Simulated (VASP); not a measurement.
# Ca3CdF8 (Cmmm) in VASP: single point with r2SCAN

Aim: the single point of Ca3CdF8 with r2SCAN.

All numbers are computed with VASP 6.6.1; they aren't measurements. Logs are shortened: lines on timing, memory, paths and dates and some standing lists are left out, and cuts for length are marked.

**1. The cell of the first run**

It takes space group Cmmm (No. 65, orthorhombic). Conventional cell: a = 7.679 Å, b = 10.854 Å, c = 3.835 Å, α = 90.00°, β = 90.00°, γ = 90.00°. Within 3.1 Å of Ca (site symmetry 2/m) lie 8 F at 2.35 Å. Within 3.1 Å of Ca (site symmetry mmm) lie 8 F at 2.35 to 2.36 Å. F (site symmetry m) has 1 Cd at 2.34 Å and 3 Ca at 2.35 to 2.36 Å and 6 F at 2.71 to 2.72 Å within 3.1 Å. Within 3.1 Å of F (site symmetry m2m) lie 2 Cd at 2.34 Å and 2 Ca at 2.35 Å and 6 F at 2.70 to 2.72 Å. F (site symmetry m2m) has 4 Ca at 2.35 Å and 6 F at 2.72 Å within 3.1 Å. Cd (site symmetry mmm) has 8 F at 2.34 Å within 3.1 Å.

**2. Single point, r2SCAN**

File POSCAR:

```
Ca3CdF8
1.0
    3.8394895840     -5.4268061171      0.0000000000
    3.8394895840      5.4268061171      0.0000000000
    0.0000000000      0.0000000000      3.8351427833
Ca F Cd
3 8 1
Direct
    0.0000000000      0.5000000000      0.0000000000
    0.5000000000      0.5000000000      0.5000000000
    0.5000000000      0.0000000000      0.0000000000
    0.3738459558      0.1242917425      0.5000000000
    0.1242917425      0.3738459558      0.5000000000
    0.8756615817      0.1243384183      0.0000000000
    0.6253653429      0.3746346571      0.0000000000
    0.3746346571      0.6253653429      0.0000000000
    0.1243384183      0.8756615817      0.0000000000
    0.8757082575      0.6261540442      0.5000000000
    0.6261540442      0.8757082575      0.5000000000
    0.0000000000      0.0000000000      0.5000000000
```

File INCAR.step1:

```
PREC = Accurate ; ENCUT = 520
ISMEAR = -1 ; SIGMA = 0.02
LREAL = False ; LASPH = True
NELM = 60 ; NBANDS = 61
GGA = PE ; ALGO = Normal
EDIFF = 1E-4 ; LWAVE = True
LCHARG = False
```

File INCAR.step2:

```
PREC = Accurate ; ENCUT = 520
EDIFF = 1E-6 ; ISMEAR = -1
SIGMA = 0.02 ; LREAL = False
LASPH = True ; NELM = 60
ALGO = Normal ; ISIF = 2
LWAVE = False ; LCHARG = False
METAGGA = R2SCAN ; LMIXTAU = True
NBANDS = 61 ; ISTART = 1
```

File KPOINTS:

```
regular mesh
0
Gamma
  4 4 6
```

Potentials or basis: VASP PAW PBE potentials, release 64 (Ca_sv, F, Cd).

The run is started by

```bash
> cat potpaw_PBE.64/Ca_sv/POTCAR potpaw_PBE.64/F/POTCAR potpaw_PBE.64/Cd/POTCAR > POTCAR
> cp INCAR.step1 INCAR
> mpirun -np 1 vasp_std > vasp.out
> cp INCAR.step2 INCAR
> mpirun -np 1 vasp_std > vasp.out
```

OUTCAR:

```text
PREC = Accurate
   ENCUT = 520
   EDIFF = 1E-6
   ISMEAR = -1
   LREAL = False
   LASPH = True
   NELM = 60
   ISIF = 2
   METAGGA = R2SCAN
   ISTART = 1

 ion  position               nearest neighbor table
   1  0.000  0.500  0.000-   7 2.35   8 2.35   5 2.35  10 2.35   5 2.35  10 2.35   9 2.35   6 2.35

   2  0.500  0.500  0.500-   7 2.35   8 2.35   7 2.35   8 2.35  10 2.36  11 2.36   4 2.36   5 2.36

   3  0.500  0.000  0.000-   7 2.35   8 2.35   4 2.35  11 2.35   4 2.35  11 2.35   9 2.35   6 2.35

   4  0.374  0.124  0.500-  12 2.34   3 2.35   3 2.35   2 2.36
   5  0.124  0.374  0.500-  12 2.34   1 2.35   1 2.35   2 2.36
   6  0.876  0.124  0.000-  12 2.34  12 2.34   1 2.35   3 2.35
   7  0.625  0.375  0.000-   1 2.35   3 2.35   2 2.35   2 2.35
   8  0.375  0.625  0.000-   1 2.35   3 2.35   2 2.35   2 2.35
   9  0.124  0.876  0.000-  12 2.34  12 2.34   1 2.35   3 2.35
  10  0.876  0.626  0.500-  12 2.34   1 2.35   1 2.35   2 2.36
  11  0.626  0.876  0.500-  12 2.34   3 2.35   3 2.35   2 2.36
  12  0.000  0.000  0.500-   4 2.34   5 2.34  10 2.34  11 2.34   6 2.34   9 2.34   6 2.34   9 2.34

  LATTYP: Found a base centered orthorhombic cell.
 ALAT       =     7.6789791680
 B/A-ratio  =     1.4134186324
 C/A-ratio  =     0.4994339351

  Lattice vectors:

 A1 = (   3.8394895840,  -5.4268061171,   0.0000000000)
 A2 = (   3.8394895840,   5.4268061171,   0.0000000000)
 A3 = (   0.0000000000,   0.0000000000,   3.8351427833)

Analysis of symmetry for initial positions (statically):
=====================================================================
 Subroutine PRICEL returns:
 Original cell was already a primitive cell.

 Routine SETGRP: Setting up the symmetry group for a
 base centered orthorhombic supercell.

 Subroutine GETGRP returns: Found  8 space group operations
 (whereof  8 operations were pure point group operations)
 out of a pool of  8 trial point group operations.

The static configuration has the point symmetry D_2h.

Analysis of symmetry for dynamics (positions and initial velocities):
=====================================================================
 Subroutine PRICEL returns:
 Original cell was already a primitive cell.

 Routine SETGRP: Setting up the symmetry group for a
 base centered orthorhombic supercell.

 Subroutine GETGRP returns: Found  8 space group operations
 (whereof  8 operations were pure point group operations)
 out of a pool of  8 trial point group operations.

The dynamic configuration has the point symmetry D_2h.

 Subroutine INISYM returns: Found  8 space group operations
[... 123 lines left out ...]
   ISIF   =      2    stress and relaxation
   ISYM   =      2    0-nonsym 1-usesym 2-fastsym
   POTIM  = 0.5000    time-step for ionic-motion
   TEBEG  =    0.0;   TEEND  =   0.0 temperature during run
   PSTRESS=    0.0 pullay stress
   NELECT =      98.0000    total number of electrons
   NUPDOWN=      -1.0000    fix difference up-down
   EMIN   =  10.00;   EMAX   =-10.00  energy-range for DOS
   EFERMI =   0.00;   METHOD = LEGACY
   ISMEAR =    -1;   SIGMA  =   0.02  broadening in eV -4-tet -1-fermi 0-gaus
   EFERMI_NEDOS =   21; number of points for ismear=-14 and -15
   IALGO  =     38    algorithm
   IMIX   =      4    mixing-type and parameters
     AMIX     =   0.40;   BMIX     =  1.00
     AMIX_MAG =   1.60;   BMIX_MAG =  1.00
  volume/ion in A,a.u.               =      13.32        89.88
  Fermi-wavevector in a.u.,A,eV,Ry     =   1.390829  2.628286 26.319183  1.934405
  Thomas-Fermi vector in A             =   2.514727
   LORBIT       =      0    0 simple, 1 ext, 2 COOP (PROOUT), +10 PAW based schemes
   METAGGA = R2SCAN    functional components
   LHFCALC =     F    Hartree Fock is set to
   AEXX    =    0.0000 exact exchange contribution
   IVDW    =     0    specifies the selected vdW correction
   LEPSILON=     F    determine dielectric tensor
   LRPA    =     F    only Hartree local field effects (RPA)
 non-spin polarized calculation
  energy-cutoff  :      520.00
  volume of cell :      159.82
 maximum number of plane-waves:      4330
 NGX is ok and might be reduce to    50
   NGX = 25   NGY = 25   NGZ = 15

 number of electron      98.0000021 magnetization

 Free energy of the ion-electron system (eV)
  ---------------------------------------------------
  ext. energy  EPLUGINS =         0.00000000
  ---------------------------------------------------
  free energy    TOTEN  =      -111.54894831 eV

  energy without entropy =     -111.54894831  energy(sigma->0) =     -111.54894831

 E-fermi :  -1.0181     XC(G=0): -10.4918

 val. band max:       -1.4900971103   @ k =   0.0000   0.0000   0.5000
 cond. band min:       4.4998429993   @ k =   0.0000   0.0000   0.0000
 fundamental gap:      5.9899401096
 Fermi energy:        -1.0181444439

 k-point     1 :       0.0000    0.0000    0.0000
  band No.  band energies     occupation
      1     -38.8465      2.00000
      2     -38.8003      2.00000
      3     -38.7960      2.00000
      4     -22.9994      2.00000
      5     -22.8762      2.00000
      6     -22.7646      2.00000
[... 1525 lines left out ...]
     60       9.4811      0.00000
     61       9.5716      0.00000

 [... further k-points ...]
[... 5 lines left out ...]
  --------------------------------------------------------------------------------------
  -------------------------------------------------------------------------------------
  Total        0.7264383      0.7269530      0.7354279      0.0000000      0.0000000      0.0000000
  in kB        7.2824914      7.2876516      7.3726113      0.0000000      0.0000000      0.0000000
  external PRESSURE =       7.3142514 kB  Pullay stress =       0.0000000 kB

 VOLUME and BASIS-vectors are now :
 -----------------------------------------------------------------------------
  energy-cutoff  :      520.00
  volume of cell :      159.82
      direct lattice vectors                 reciprocal lattice vectors
     3.839489584 -5.426806117  0.000000000     0.130225643 -0.092135225  0.000000000
     3.839489584  5.426806117  0.000000000     0.130225643  0.092135225  0.000000000
     0.000000000  0.000000000  3.835142783     0.000000000  0.000000000  0.260746485

 POSITION                                       TOTAL-FORCE (eV/Angst)
 -----------------------------------------------------------------------------------
      1.91974      2.71340      0.00000        -0.000000     -0.000000     -0.000000
      3.83949      0.00000      1.91757        -0.000000      0.000000     -0.000000
      1.91974     -2.71340      0.00000        -0.000000      0.000000     -0.000000
      1.91259     -1.35428      1.91757         0.011541     -0.006021      0.000000
      1.91259      1.35428      1.91757         0.011541      0.006021     -0.000000
      3.83949     -4.07729      0.00000        -0.000000      0.015224     -0.000000
      3.83949     -1.36067      0.00000        -0.000000     -0.000664      0.000000
      3.83949      1.36067      0.00000        -0.000000      0.000664     -0.000000
      3.83949      4.07729      0.00000        -0.000000     -0.015224      0.000000
      5.76638     -1.35428      1.91757        -0.011541     -0.006021      0.000000
      5.76638      1.35428      1.91757        -0.011541      0.006021     -0.000000
      0.00000      0.00000      1.91757        -0.000000      0.000000     -0.000000
 -----------------------------------------------------------------------------------
    total drift:                               -0.000000     -0.000000     -0.000000

  FREE ENERGIE OF THE ION-ELECTRON SYSTEM (eV)
  ---------------------------------------------------
  free  energy   TOTEN  =      -111.5489483056 eV

  energy  without entropy=     -111.5489483056  energy(sigma->0) =     -111.54894831
```

OUTCAR.step1:

```text
PREC = Accurate
   ENCUT = 520
   ISMEAR = -1
   LREAL = False
   LASPH = True
   NELM = 60
[... 1800 lines left out ...]
      5.76638     -1.35428      1.91757        -0.074872     -0.053824      0.000000
      5.76638      1.35428      1.91757        -0.074872      0.053824      0.000000
      0.00000      0.00000      1.91757         0.000000      0.000000      0.000000
 -----------------------------------------------------------------------------------
    total drift:                               -0.000000     -0.000000     -0.000000

  FREE ENERGIE OF THE ION-ELECTRON SYSTEM (eV)
  ---------------------------------------------------
  free  energy   TOTEN  =       -62.8065327722 eV

  energy  without entropy=      -62.8065327722  energy(sigma->0) =      -62.80653277
```

Wall time 8 min (1 thread of Intel Xeon 6975P-C (Granite Rapids), shared host); peak memory 0.42 GiB.

Results:

```
Free energy            : -111.5489 eV
Pressure               : 0.7 GPa
Largest force          : 0.015 eV/Å
Band gap on the k mesh : 5.99 eV (least direct gap 6.05 eV)
```

Forces on the atoms (eV/Å):
```
Ca   0.000  0.000  0.000
Ca   0.000  0.000  0.000
Ca   0.000  0.000  0.000
F    0.012 -0.006  0.000
F    0.012  0.006  0.000
F    0.000  0.015  0.000
F    0.000 -0.001  0.000
F    0.000  0.001  0.000
F    0.000 -0.015  0.000
F   -0.012 -0.006  0.000
F   -0.012  0.006  0.000
Cd   0.000  0.000  0.000
```

Levels at points of the mesh, in eV from the valence-band top:
```tsv
k point	band 46	band 47	band 48	band 49	band 50	band 51	band 52	band 53
(0.00, 0.00, 0.00)	-0.50	-0.24	-0.21	-0.06	5.99	8.84	9.94	9.95
(0.50, 0.00, 0.00)	-0.63	-0.40	-0.24	-0.10	6.70	8.77	9.04	9.45
(0.50, 0.50, 0.00)	-0.48	-0.44	-0.06	-0.05	6.92	8.80	9.18	9.42
(0.00, 0.00, 0.50)	-0.31	-0.30	-0.21	0.00	8.18	8.95	9.16	9.38
(0.50, 0.00, 0.50)	-0.59	-0.38	-0.14	-0.11	8.33	9.01	9.03	9.35
(0.50, 0.50, 0.50)	-0.22	-0.21	-0.20	-0.04	8.05	9.02	9.03	10.10
```

Caveat: the PAW data sets were made with another functional, which shifts forces and pressure a little.
